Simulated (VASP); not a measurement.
# InAs (F-43m) in VASP: single point with PBE

Aim: the single point of InAs with PBE.

All numbers are computed with VASP 6.6.1; they aren't measurements. Logs are shortened: lines on timing, memory, paths and dates and some standing lists are left out, and cuts for length are marked.

### Step 1. The cell of the first run

The structure is cubic, space group F-43m (No. 216). Conventional cell: a = 6.187 Å, b = 6.187 Å, c = 6.187 Å, α = 90.00°, β = 90.00°, γ = 90.00°. In (site symmetry -43m) has 4 As at 2.68 Å within 3.5 Å. Within 3.5 Å of As (site symmetry -43m) lie 4 In at 2.68 Å.

### Step 2. Single point, PBE

INCAR

```
SYSTEM = InAs
PREC = Accurate
ENCUT = 500
EDIFF = 1E-6
ISMEAR = 0
SIGMA = 0.1
LREAL = .FALSE.
LASPH = .TRUE.
NELM = 120
ALGO = Normal
ISIF = 2
LWAVE = .FALSE.
LCHARG = .FALSE.
GGA = PE
NBANDS = 16
GGA_COMPAT = .FALSE.
```

KPOINTS

```
Automatic mesh
0
G
  12 12 12
  0 0 0
```

POSCAR

```
InAs
1.0
    0.0000000000      3.0932871362      3.0932871362
    3.0932871362      0.0000000000      3.0932871362
    3.0932871362      3.0932871362      0.0000000000
In As
1 1
Direct
    0.0000000000      0.0000000000      0.0000000000
    0.2500000000      0.2500000000      0.2500000000
```

Potentials or basis: VASP PAW PBE potentials, release 64 (In_d, As).

Run with:

```bash
cat potpaw_PBE.64/In_d/POTCAR potpaw_PBE.64/As/POTCAR > POTCAR
mpirun -np 1 vasp_std > vasp.out
```

OUTCAR:

```text
SYSTEM = InAs
   PREC = Accurate
   ENCUT = 500
   EDIFF = 1E-6
   ISMEAR = 0
   LREAL = .FALSE.
   LASPH = .TRUE.
   NELM = 120
   ISIF = 2
   GGA = PE

 ion  position               nearest neighbor table
   1  0.000  0.000  0.000-   2 2.68   2 2.68   2 2.68   2 2.68
   2  0.250  0.250  0.250-   1 2.68   1 2.68   1 2.68   1 2.68

  LATTYP: Found a face centered cubic cell.
 ALAT       =     6.1865742724

  Lattice vectors:

 A1 = (   0.0000000000,   3.0932871362,   3.0932871362)
 A2 = (   3.0932871362,   0.0000000000,   3.0932871362)
 A3 = (   3.0932871362,   3.0932871362,   0.0000000000)

Analysis of symmetry for initial positions (statically):
=====================================================================
 Subroutine PRICEL returns:
 Original cell was already a primitive cell.

 Routine SETGRP: Setting up the symmetry group for a
 face centered cubic supercell.

 Subroutine GETGRP returns: Found 24 space group operations
 (whereof 24 operations were pure point group operations)
 out of a pool of 48 trial point group operations.

The static configuration has the point symmetry T_d .

Analysis of symmetry for dynamics (positions and initial velocities):
=====================================================================
 Subroutine PRICEL returns:
 Original cell was already a primitive cell.

 Routine SETGRP: Setting up the symmetry group for a
 face centered cubic supercell.

 Subroutine GETGRP returns: Found 24 space group operations
 (whereof 24 operations were pure point group operations)
 out of a pool of 48 trial point group operations.

The dynamic configuration has the point symmetry T_d .

 Subroutine INISYM returns: Found 24 space group operations
 (whereof 24 operations are pure point group operations),
 and found     1 'primitive' translations

----------------------------------------------------------------------------------------

                                     Primitive cell

  volume of cell :      59.1958

  direct lattice vectors                    reciprocal lattice vectors
     0.000000000  3.093287136  3.093287136    -0.161640345  0.161640345  0.161640345
     3.093287136  0.000000000  3.093287136     0.161640345 -0.161640345  0.161640345
     3.093287136  3.093287136  0.000000000     0.161640345  0.161640345 -0.161640345

  length of vectors
     4.374568620  4.374568620  4.374568620     0.279969290  0.279969290  0.279969290

  position of ions in fractional coordinates (direct lattice)
     0.000000000  0.000000000  0.000000000
     0.250000000  0.250000000  0.250000000

  ion indices of the primitive-cell ions
   primitive index   ion index
                 1           1
                 2           2

----------------------------------------------------------------------------------------

 KPOINTS: Automatic mesh

Automatic generation of k-mesh.
 Grid dimensions read from file:
 generate k-points for:   12   12   12

 Generating k-lattice:

  Cartesian coordinates                     Fractional coordinates (reciprocal lattice)
    -0.013470029  0.013470029  0.013470029     0.083333333  0.000000000  0.000000000
     0.013470029 -0.013470029  0.013470029     0.000000000  0.083333333  0.000000000
     0.013470029  0.013470029 -0.013470029     0.000000000  0.000000000  0.083333333

  Length of vectors
     0.023330774  0.023330774  0.023330774

  Shift w.r.t. Gamma in fractional coordinates (k-lattice)
     0.000000000  0.000000000  0.000000000

 Subroutine IBZKPT returns following result:
 ===========================================

 Found     72 irreducible k-points:

 Following reciprocal coordinates:
            Coordinates               Weight
  0.000000  0.000000  0.000000      1.000000
  0.083333  0.000000  0.000000      8.000000
  0.166667  0.000000  0.000000      8.000000
  0.250000  0.000000  0.000000      8.000000
  0.333333  0.000000  0.000000      8.000000
  0.416667  0.000000  0.000000      8.000000
[... 16 lines left out ...]
  0.500000  0.166667  0.000000     24.000000
 -0.416667  0.166667  0.000000     24.000000
 [... further k-points ...]
   k-points           NKPTS =     72   k-points in BZ     NKDIM =     72   number of bands    NBANDS=     16
   number of dos      NEDOS =    301   number of ions     NIONS =      2
   total plane-waves  NPLWV =  32768
   dimension x,y,z NGX =    32 NGY =   32 NGZ =   32
   dimension x,y,z NGXF=    64 NGYF=   64 NGZF=   64
   ions per type =               1   1
   NGX,Y,Z   is equivalent  to a cutoff of  12.16, 12.16, 12.16 a.u.
   NGXF,Y,Z  is equivalent  to a cutoff of  24.32, 24.32, 24.32 a.u.
 SYSTEM =  InAs
   PREC   = accura    normal or accurate (medium, high low for compatibility)
   ISTART =      0    job   : 0-new  1-cont  2-samecut
   ICHARG =      2    charge: 1-file 2-atom 10-const
   ISPIN  =      1    spin polarized calculation?
   LNONCOLLINEAR =      F non collinear calculations
   LSORBIT =      F    spin-orbit coupling
   LASPH  =      T    aspherical Exc in radial PAW
   ENCUT  =  500.0 eV  36.75 Ry    6.06 a.u.   7.98  7.98  7.98*2*pi/ulx,y,z
   NELM   =    120;   NELMIN=  2; NELMDL= -5     # of ELM steps
   EDIFF  = 0.1E-05   stopping-criterion for ELM
   LREAL  =      F    real-space projection
   EDIFFG = 0.1E-04   stopping-criterion for IOM
   NSW    =      0    number of steps for IOM
   IBRION =     -1    ionic relax: 0-MD 1-quasi-New 2-CG
   NFREE  =      0    steps in history (QN), initial steepest desc. (CG)
   ISIF   =      2    stress and relaxation
   ISYM   =      2    0-nonsym 1-usesym 2-fastsym
   POTIM  = 0.5000    time-step for ionic-motion
   TEBEG  =    0.0;   TEEND  =   0.0 temperature during run
   PSTRESS=    0.0 pullay stress
   NELECT =      18.0000    total number of electrons
   NUPDOWN=      -1.0000    fix difference up-down
   EMIN   =  10.00;   EMAX   =-10.00  energy-range for DOS
   EFERMI =   0.00;   METHOD = LEGACY
   ISMEAR =     0;   SIGMA  =   0.10  broadening in eV -4-tet -1-fermi 0-gaus
   EFERMI_NEDOS =   21; number of points for ismear=-14 and -15
   IALGO  =     38    algorithm
   IMIX   =      4    mixing-type and parameters
     AMIX     =   0.40;   BMIX     =  1.00
     AMIX_MAG =   1.60;   BMIX_MAG =  1.00
  volume/ion in A,a.u.               =      29.60       199.74
  Fermi-wavevector in a.u.,A,eV,Ry     =   1.100868  2.080340 16.489055  1.211911
  Thomas-Fermi vector in A             =   2.237287
   LORBIT       =      0    0 simple, 1 ext, 2 COOP (PROOUT), +10 PAW based schemes
   GGA     = PE    functional components
   LHFCALC =     F    Hartree Fock is set to
   AEXX    =    0.0000 exact exchange contribution
   IVDW    =     0    specifies the selected vdW correction
   LEPSILON=     F    determine dielectric tensor
   LRPA    =     F    only Hartree local field effects (RPA)
 non-spin polarized calculation
 Gauss-broadening in eV      SIGMA  =   0.10
  energy-cutoff  :      500.00
  volume of cell :       59.20
 maximum number of plane-waves:      1524
   NGX = 15   NGY = 15   NGZ = 15

 number of electron      18.0000010 magnetization

 Free energy of the ion-electron system (eV)
  ---------------------------------------------------
  ext. energy  EPLUGINS =         0.00000000
  ---------------------------------------------------
  free energy    TOTEN  =        -7.71979818 eV

  energy without entropy =       -7.71963970  energy(sigma->0) =       -7.71971894

 E-fermi :   3.9053     XC(G=0):  -8.7965

 val. band max:        3.8401172476   @ k =   0.0000   0.0000   0.0000
 cond. band min:       4.4649250632   @ k =   0.0833   0.0000   0.0000
 fundamental gap:      0.6248078157
 Fermi energy:         3.9052807475

 k-point     1 :       0.0000    0.0000    0.0000
  band No.  band energies     occupation
      1     -10.4265      2.00000
      2     -10.4265      2.00000
      3     -10.4265      2.00000
      4     -10.3267      2.00000
      5     -10.3267      2.00000
      6      -7.6012      2.00000
[... 8 lines left out ...]
     15      13.3454      0.00000
     16      13.3454      0.00000

 k-point     2 :       0.0833    0.0000    0.0000
  band No.  band energies     occupation
      1     -10.4332      2.00000
      2     -10.4244      2.00000
      3     -10.4244      2.00000
      4     -10.3268      2.00000
      5     -10.3268      2.00000
      6      -7.5374      2.00000
[... 8 lines left out ...]
     15      12.8254      0.00000
     16      12.8254      0.00000

 k-point     3 :       0.1667    0.0000    0.0000
  band No.  band energies     occupation
      1     -10.4512      2.00000
      2     -10.4189      2.00000
      3     -10.4189      2.00000
      4     -10.3266      2.00000
      5     -10.3266      2.00000
      6      -7.3530      2.00000
[... 8 lines left out ...]
     15      12.3493      0.00000
     16      12.3493      0.00000

 k-point     4 :       0.2500    0.0000    0.0000
  band No.  band energies     occupation
      1     -10.4747      2.00000
      2     -10.4121      2.00000
      3     -10.4121      2.00000
      4     -10.3257      2.00000
      5     -10.3257      2.00000
      6      -7.0718      2.00000
[... 8 lines left out ...]
     15      12.3043      0.00000
     16      12.3043      0.00000
[... 324 lines left out ...]
 k-point    22 :       0.4167    0.1667    0.0000
  band No.  band energies     occupation
      1     -10.5189      2.00000
      2     -10.3972      2.00000
      3     -10.3926      2.00000
      4     -10.3334      2.00000
      5     -10.3175      2.00000
      6      -6.4653      2.00000
[... 8 lines left out ...]
     15      13.7189      0.00000
     16      14.3800      0.00000

 k-point    23 :       0.5000    0.1667    0.0000
  band No.  band energies     occupation
      1     -10.5271      2.00000
      2     -10.3963      2.00000
      3     -10.3911      2.00000
      4     -10.3296      2.00000
      5     -10.3185      2.00000
      6      -6.2383      2.00000
[... 8 lines left out ...]
     15      13.9769      0.00000
     16      14.4428      0.00000

 k-point    24 :      -0.4167    0.1667    0.0000
  band No.  band energies     occupation
      1     -10.5268      2.00000
      2     -10.3967      2.00000
      3     -10.3923      2.00000
      4     -10.3258      2.00000
      5     -10.3217      2.00000
      6      -6.2036      2.00000
[... 8 lines left out ...]
     15      13.3375      0.00000
     16      13.7577      0.00000

 [... further k-points ...]

------------------------ aborting loop because EDIFF is reached ----------------------------------------

  FORCE on cell =-STRESS in cart. coord.  units (eV):
  Direction    XX          YY          ZZ          XY          YZ          ZX
  --------------------------------------------------------------------------------------
  -------------------------------------------------------------------------------------
  Total        0.0153333      0.0153333      0.0153333      0.0000000      0.0000000     -0.0000000
  in kB        0.4150069      0.4150069      0.4150069      0.0000000      0.0000000     -0.0000000
  external PRESSURE =       0.4150069 kB  Pullay stress =       0.0000000 kB

 VOLUME and BASIS-vectors are now :
 -----------------------------------------------------------------------------
  energy-cutoff  :      500.00
  volume of cell :       59.20
      direct lattice vectors                 reciprocal lattice vectors
     0.000000000  3.093287136  3.093287136    -0.161640345  0.161640345  0.161640345
     3.093287136  0.000000000  3.093287136     0.161640345 -0.161640345  0.161640345
     3.093287136  3.093287136  0.000000000     0.161640345  0.161640345 -0.161640345

 POSITION                                       TOTAL-FORCE (eV/Angst)
 -----------------------------------------------------------------------------------
      0.00000      0.00000      0.00000         0.000000     -0.000000      0.000000
      1.54664      1.54664      1.54664        -0.000000      0.000000     -0.000000
 -----------------------------------------------------------------------------------
    total drift:                               -0.000000     -0.000000      0.000000

  FREE ENERGIE OF THE ION-ELECTRON SYSTEM (eV)
  ---------------------------------------------------
  free  energy   TOTEN  =        -7.7197981841 eV

  energy  without entropy=       -7.7196396956  energy(sigma->0) =       -7.71971894
```

It took 31 s on 1 thread of Intel Xeon (Emerald Rapids), shared host; peak memory 0.22 GiB.

Results:

```yaml
Free_energy: -7.7198 eV
Pressure: 0.0 GPa
Band_gap_on_the_k_mesh: zero (filled and empty bands touch)
```

Caveat: semilocal functionals underestimate gaps, and a narrow one can read as zero; spin-orbit coupling is left out, which moves the levels of the heavy elements.

The gap in the log of VASP goes by the Fermi energy; the results here count the filled bands.